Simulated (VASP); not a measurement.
# PbC in VASP: a series of runs

PbC is run at these levels: PBE; tasks: single point, relaxation of cell and atoms.

Everything below comes from runs of VASP 6.6.1. Logs are shortened: lines on timing, memory, paths and dates and some standing lists are left out, and cuts for length are marked.

## (1) The cell of the first run

The typed cell holds 2 atoms: a = 3.224 Å, b = 3.224 Å, c = 4.744 Å, α = 90.00°, β = 90.00°, γ = 120.00°.

The cell was generated, and may not be a known phase.

## (2) Single point, PBE

INCAR reads:

```
SYSTEM = PbC
PREC = Accurate
ENCUT = 600
EDIFF = 1E-6
ISMEAR = 0
SIGMA = 0.2
LREAL = .FALSE.
LASPH = .TRUE.
NELM = 120
ALGO = Normal
ISIF = 2
LWAVE = .FALSE.
LCHARG = .FALSE.
GGA = PE
NBANDS = 16
GGA_COMPAT = .FALSE.
```

KPOINTS reads:

```
Automatic mesh
0
G
  7 7 4
  0 0 0
```

POSCAR reads:

```
PbC
1.0
    3.2235041972      0.0000000000      0.0000000000
   -1.6117520986      2.7916365240      0.0000000000
    0.0000000000      0.0000000000      4.7436800763
Pb C
1 1
Direct
    0.0000000000      0.0000000000      0.0157239992
    0.0000000000      0.0000000000      0.5157472708
```

Potentials or basis: VASP PAW PBE potentials, release 64 (Pb_d, C).

The run is started by

```sh
$ cat potpaw_PBE.64/Pb_d/POTCAR potpaw_PBE.64/C/POTCAR > POTCAR
$ mpirun -np 1 vasp_std > vasp.out
```

OUTCAR:

```text
SYSTEM = PbC
   PREC = Accurate
   ENCUT = 600
   EDIFF = 1E-6
   ISMEAR = 0
   LREAL = .FALSE.
   LASPH = .TRUE.
   NELM = 120
   ISIF = 2
   GGA = PE

 ion  position               nearest neighbor table
   1  0.000  0.000  0.016-   2 2.37   2 2.37
   2  0.000  0.000  0.516-   1 2.37   1 2.37

  LATTYP: Found a hexagonal cell.
 ALAT       =     3.2235041972
 C/A-ratio  =     1.4715910966

  Lattice vectors:

 A1 = (   3.2235041972,   0.0000000000,   0.0000000000)
 A2 = (  -1.6117520986,   2.7916365240,   0.0000000000)
 A3 = (   0.0000000000,   0.0000000000,   4.7436800763)

Analysis of symmetry for initial positions (statically):
=====================================================================
 Subroutine PRICEL returns:
 Original cell was already a primitive cell.

 Routine SETGRP: Setting up the symmetry group for a
 hexagonal supercell.

 Subroutine GETGRP returns: Found 12 space group operations
 (whereof 12 operations were pure point group operations)
 out of a pool of 24 trial point group operations.

The static configuration has the point symmetry C_6v.

Analysis of symmetry for dynamics (positions and initial velocities):
=====================================================================
 Subroutine PRICEL returns:
 Original cell was already a primitive cell.

 Routine SETGRP: Setting up the symmetry group for a
 hexagonal supercell.

 Subroutine GETGRP returns: Found 12 space group operations
 (whereof 12 operations were pure point group operations)
 out of a pool of 24 trial point group operations.

The dynamic configuration has the point symmetry C_6v.

 Subroutine INISYM returns: Found 12 space group operations
 (whereof 12 operations are pure point group operations),
 and found     1 'primitive' translations

----------------------------------------------------------------------------------------

                                     Primitive cell

  volume of cell :      42.6877

  direct lattice vectors                    reciprocal lattice vectors
     3.223504197  0.000000000  0.000000000     0.310221405  0.179106411  0.000000000
    -1.611752099  2.791636524  0.000000000     0.000000000  0.358212823  0.000000000
     0.000000000  0.000000000  4.743680076     0.000000000  0.000000000  0.210806796

  length of vectors
     3.223504197  3.223504197  4.743680076     0.358212823  0.358212823  0.210806796

  position of ions in fractional coordinates (direct lattice)
     0.000000000  0.000000000  0.015723999
     0.000000000  0.000000000  0.515747271

  ion indices of the primitive-cell ions
   primitive index   ion index
                 1           1
                 2           2

----------------------------------------------------------------------------------------

 KPOINTS: Automatic mesh

Automatic generation of k-mesh.
 Grid dimensions read from file:
 generate k-points for:    7    7    4

 Generating k-lattice:

  Cartesian coordinates                     Fractional coordinates (reciprocal lattice)
     0.044317344  0.025586630  0.000000000     0.142857143  0.000000000  0.000000000
     0.000000000  0.051173260  0.000000000     0.000000000  0.142857143  0.000000000
     0.000000000  0.000000000  0.052701699     0.000000000  0.000000000  0.250000000

  Length of vectors
     0.051173260  0.051173260  0.052701699

  Shift w.r.t. Gamma in fractional coordinates (k-lattice)
     0.000000000  0.000000000  0.000000000

 Subroutine IBZKPT returns following result:
 ===========================================

 Found     24 irreducible k-points:

 Following reciprocal coordinates:
            Coordinates               Weight
  0.000000  0.000000  0.000000      1.000000
  0.142857  0.000000  0.000000      6.000000
  0.285714  0.000000  0.000000      6.000000
  0.428571  0.000000  0.000000      6.000000
  0.142857  0.142857  0.000000      6.000000
  0.285714  0.142857  0.000000     12.000000
[... 16 lines left out ...]
  0.428571  0.142857  0.500000      6.000000
  0.285714  0.285714  0.500000      6.000000
   k-points           NKPTS =     24   k-points in BZ     NKDIM =     24   number of bands    NBANDS=     16
   number of dos      NEDOS =    301   number of ions     NIONS =      2
   total plane-waves  NPLWV =  31360
   dimension x,y,z NGX =    28 NGY =   28 NGZ =   40
   dimension x,y,z NGXF=    56 NGYF=   56 NGZF=   80
   ions per type =               1   1
   NGX,Y,Z   is equivalent  to a cutoff of  14.44, 14.44, 14.02 a.u.
   NGXF,Y,Z  is equivalent  to a cutoff of  28.88, 28.88, 28.04 a.u.
 SYSTEM =  PbC
   PREC   = accura    normal or accurate (medium, high low for compatibility)
   ISTART =      0    job   : 0-new  1-cont  2-samecut
   ICHARG =      2    charge: 1-file 2-atom 10-const
   ISPIN  =      1    spin polarized calculation?
   LNONCOLLINEAR =      F non collinear calculations
   LSORBIT =      F    spin-orbit coupling
   LASPH  =      T    aspherical Exc in radial PAW
   ENCUT  =  600.0 eV  44.10 Ry    6.64 a.u.   6.44  6.44  9.47*2*pi/ulx,y,z
   NELM   =    120;   NELMIN=  2; NELMDL= -5     # of ELM steps
   EDIFF  = 0.1E-05   stopping-criterion for ELM
   LREAL  =      F    real-space projection
   EDIFFG = 0.1E-04   stopping-criterion for IOM
   NSW    =      0    number of steps for IOM
   IBRION =     -1    ionic relax: 0-MD 1-quasi-New 2-CG
   NFREE  =      0    steps in history (QN), initial steepest desc. (CG)
   ISIF   =      2    stress and relaxation
   ISYM   =      2    0-nonsym 1-usesym 2-fastsym
   POTIM  = 0.5000    time-step for ionic-motion
   TEBEG  =    0.0;   TEEND  =   0.0 temperature during run
   PSTRESS=    0.0 pullay stress
   NELECT =      18.0000    total number of electrons
   NUPDOWN=      -1.0000    fix difference up-down
   EMIN   =  10.00;   EMAX   =-10.00  energy-range for DOS
   EFERMI =   0.00;   METHOD = LEGACY
   ISMEAR =     0;   SIGMA  =   0.20  broadening in eV -4-tet -1-fermi 0-gaus
   EFERMI_NEDOS =   21; number of points for ismear=-14 and -15
   IALGO  =     38    algorithm
   IMIX   =      4    mixing-type and parameters
     AMIX     =   0.40;   BMIX     =  1.00
     AMIX_MAG =   1.60;   BMIX_MAG =  1.00
  volume/ion in A,a.u.               =      21.34       144.04
  Fermi-wavevector in a.u.,A,eV,Ry     =   1.227622  2.319870 20.504755  1.507057
  Thomas-Fermi vector in A             =   2.362579
   LORBIT       =      0    0 simple, 1 ext, 2 COOP (PROOUT), +10 PAW based schemes
   GGA     = PE    functional components
   LHFCALC =     F    Hartree Fock is set to
   AEXX    =    0.0000 exact exchange contribution
   IVDW    =     0    specifies the selected vdW correction
   LEPSILON=     F    determine dielectric tensor
   LRPA    =     F    only Hartree local field effects (RPA)
 non-spin polarized calculation
 Gauss-broadening in eV      SIGMA  =   0.20
  energy-cutoff  :      600.00
  volume of cell :       42.69
 maximum number of plane-waves:      1445
 NGX is ok and might be reduce to    28
   NGX = 13   NGY = 13   NGZ = 19

 number of electron      18.0000002 magnetization

 Free energy of the ion-electron system (eV)
  ---------------------------------------------------
  ext. energy  EPLUGINS =         0.00000000
  ---------------------------------------------------
  free energy    TOTEN  =        -7.15671325 eV

  energy without entropy =       -7.12157625  energy(sigma->0) =       -7.13914475

 E-fermi :   5.3033     XC(G=0): -10.0028

 val. band max:        5.2888590122   @ k =   0.2857   0.1429   0.0000
 cond. band min:       5.4115257454   @ k =   0.2857   0.2857   0.5000
 fundamental gap:      0.1226667332
 Fermi energy:         5.3033308594

 k-point     1 :       0.0000    0.0000    0.0000
  band No.  band energies     occupation
      1     -11.9745      2.00000
      2     -11.8579      2.00000
      3     -11.8579      2.00000
      4     -11.4207      2.00000
      5     -11.4207      2.00000
      6      -7.2668      2.00000
[... 8 lines left out ...]
     15      16.4529      0.00000
     16      19.2557      0.00000

 k-point     2 :       0.1429    0.0000    0.0000
  band No.  band energies     occupation
      1     -11.9396      2.00000
      2     -11.8541      2.00000
      3     -11.7702      2.00000
      4     -11.4729      2.00000
      5     -11.4322      2.00000
      6      -6.9135      2.00000
[... 8 lines left out ...]
     15      16.4674      0.00000
     16      19.9128      0.00000

 k-point     3 :       0.2857    0.0000    0.0000
  band No.  band energies     occupation
      1     -12.0017      2.00000
      2     -11.7172      2.00000
      3     -11.5865      2.00000
      4     -11.5671      2.00000
      5     -11.4578      2.00000
      6      -5.9061      2.00000
[... 8 lines left out ...]
     15      16.7310      0.00000
     16      18.0175      0.00000

 k-point     4 :       0.4286    0.0000    0.0000
  band No.  band energies     occupation
      1     -12.0686      2.00000
      2     -11.6742      2.00000
      3     -11.6015      2.00000
      4     -11.4783      2.00000
      5     -11.3977      2.00000
      6      -4.6971      2.00000
[... 8 lines left out ...]
     15      14.7602      0.00000
     16      19.1077      0.00000
[... 324 lines left out ...]
 k-point    22 :       0.2857    0.1429    0.5000
  band No.  band energies     occupation
      1     -11.9421      2.00000
      2     -11.6470      2.00000
      3     -11.6470      2.00000
      4     -11.5041      2.00000
      5     -11.4561      2.00000
      6      -3.9222      2.00000
[... 8 lines left out ...]
     15      16.5612      0.00000
     16      17.8291      0.00000

 k-point    23 :       0.4286    0.1429    0.5000
  band No.  band energies     occupation
      1     -11.9715      2.00000
      2     -11.6839      2.00000
      3     -11.5228      2.00000
      4     -11.5220      2.00000
      5     -11.4428      2.00000
      6      -3.6272      2.00000
[... 8 lines left out ...]
     15      15.5938      0.00000
     16      17.8268      0.00000

 k-point    24 :       0.2857    0.2857    0.5000
  band No.  band energies     occupation
      1     -11.7739      2.00000
      2     -11.6464      2.00000
      3     -11.6432      2.00000
      4     -11.5740      2.00000
      5     -11.5020      2.00000
      6      -3.5623      2.00000
[... 8 lines left out ...]
     15      15.6936      0.00000
     16      18.4701      0.00000

------------------------ aborting loop because EDIFF is reached ----------------------------------------

  FORCE on cell =-STRESS in cart. coord.  units (eV):
  Direction    XX          YY          ZZ          XY          YZ          ZX
  --------------------------------------------------------------------------------------
  -------------------------------------------------------------------------------------
  Total        0.0532347      0.0532347     -0.0596598      0.0000000      0.0000000      0.0000000
  in kB        1.9980334      1.9980334     -2.2391856      0.0000000      0.0000000      0.0000000
  external PRESSURE =       0.5856270 kB  Pullay stress =       0.0000000 kB

 VOLUME and BASIS-vectors are now :
 -----------------------------------------------------------------------------
  energy-cutoff  :      600.00
  volume of cell :       42.69
      direct lattice vectors                 reciprocal lattice vectors
     3.223504197  0.000000000  0.000000000     0.310221405  0.179106411  0.000000000
    -1.611752099  2.791636524  0.000000000     0.000000000  0.358212823  0.000000000
     0.000000000  0.000000000  4.743680076     0.000000000  0.000000000  0.210806796

 POSITION                                       TOTAL-FORCE (eV/Angst)
 -----------------------------------------------------------------------------------
      0.00000      0.00000      0.07459         0.000000      0.000000      0.000749
      0.00000      0.00000      2.44654        -0.000000     -0.000000     -0.000749
 -----------------------------------------------------------------------------------
    total drift:                                0.000000      0.000000     -0.000252

  FREE ENERGIE OF THE ION-ELECTRON SYSTEM (eV)
  ---------------------------------------------------
  free  energy   TOTEN  =        -7.1567132471 eV

  energy  without entropy=       -7.1215762511  energy(sigma->0) =       -7.13914475
```

Wall time 18 s (1 thread of Intel Xeon (Emerald Rapids), shared host); peak memory 0.18 GiB.

Results:

* Free energy: -7.1567 eV
* Pressure: 0.1 GPa
* Band gap on the k mesh: zero (bands 9 and 10 overlap by 3.49 eV)

Stress tensor (GPa, compression positive):
```
 0.20  0.00  0.00
 0.00  0.20  0.00
 0.00  0.00 -0.22
```

Caveat: spin-orbit coupling is left out, which moves the levels of the heavy elements.

## (3) Relaxation of cell and atoms, PBE

This run uses another cell than the first one, of 23.50 Å³/atom.

INCAR reads:

```
PREC = Accurate ; ENCUT = 600
EDIFF = 1E-7 ; ISMEAR = 0
SIGMA = 0.2 ; LREAL = False
LASPH = True ; NELM = 120
ALGO = Normal ; ISIF = 3
LWAVE = False ; LCHARG = False
GGA = PE ; IBRION = 2
NSW = 36 ; EDIFFG = -0.08
GGA_COMPAT = False ; NELMIN = 4
```

KPOINTS reads:

```
Automatic mesh
0
Gamma
  6 6 5
```

POSCAR reads:

```
PbC
1.0
    3.6795999900      0.0000000000      0.0000000000
   -1.8398000000      3.1866270700      0.0000000000
    0.0000000000      0.0000000000      4.0086626200
Pb C
1 1
Direct
    0.0000000000      0.0000000000      0.5000000000
    0.0000000000      0.0000000000      0.0000000000
```

Potentials or basis: VASP PAW PBE potentials, release 64 (Pb_d, C).

The run is started by

```sh
$ cat potpaw_PBE.64/Pb_d/POTCAR potpaw_PBE.64/C/POTCAR > POTCAR
$ mpirun -np 1 vasp_std > vasp.out
```

Wall time 4 min (1 thread of Intel Xeon (Emerald Rapids), shared host); peak memory 0.19 GiB.

It converged, with:

* Free energy: -7.2546 eV
* Relaxed volume: 22.33 Å³/atom
* Relaxed cell: a = 3.304 Å, b = 3.304 Å, c = 4.725 Å, α = 90.00°, β = 90.00°, γ = 120.00°
* Space group after relaxing (to 0.1 Å): P6/mmm (No. 191)
* Energy gained by relaxing: 167.6 meV/atom
* Ionic steps: 16
* Pressure after relaxing: -0.3 GPa
* Band gap on the k mesh: zero (bands 9 and 10 overlap by 4.04 eV)

Step by step:
```tsv
step	energy change (eV)	largest force (eV/Å)	pressure (GPa)	volume (Å³)
1	0.0000	0.0000	7.24	47.00
2	-0.0729	0.0000	-0.64	54.48
3	-0.0796	0.0000	-0.53	55.34
4	-0.0958	0.0000	-1.00	57.08
5	-0.0564	0.0000	-4.03	60.63
6	-0.0982	0.0000	-1.46	57.72
7	-0.0982	0.0000	-1.66	57.94
8	-0.1482	0.0000	-3.50	56.40
9	-0.1567	0.0000	-4.17	55.75
10	-0.1893	0.0000	-4.01	54.21
11	-0.2776	0.0000	-3.22	49.72
12	-0.2869	0.0000	1.85	41.33
13	-0.3248	0.0000	-1.83	45.92
14	-0.3278	0.0000	-1.17	44.74
15	-0.3349	0.0000	-0.46	44.68
16	-0.3352	0.0000	-0.28	44.66
```

Final structure:
```
Pb C
1.0
     3.30351    0.00000    0.00000
    -1.65176    2.86093    0.00000
     0.00000    0.00000    4.72541
Pb C
1 1
Direct
  0.00000 0.00000 0.50000
  0.00000 0.00000 0.00000
```

Levels at points of the mesh, in eV from the Fermi level:
```csv
k point,band 5,band 6,band 7,band 8,band 9,band 10,band 11,band 12,band 13
"(0.00, 0.00, 0.00)",-16.55,-12.24,-6.37,-4.17,1.22,1.22,6.45,8.69,9.67
"(0.50, 0.00, 0.00)",-16.53,-9.81,-4.09,-4.03,-2.80,0.16,0.37,5.89,7.11
```

Caveat: a cell axis changed by over 15 % at a fixed basis, so the end point is rough; spin-orbit coupling is left out, which moves the levels of the heavy elements.

(Part 1 of 2 ends here.)

The gap in the log of VASP goes by the Fermi energy; the results here count the filled bands.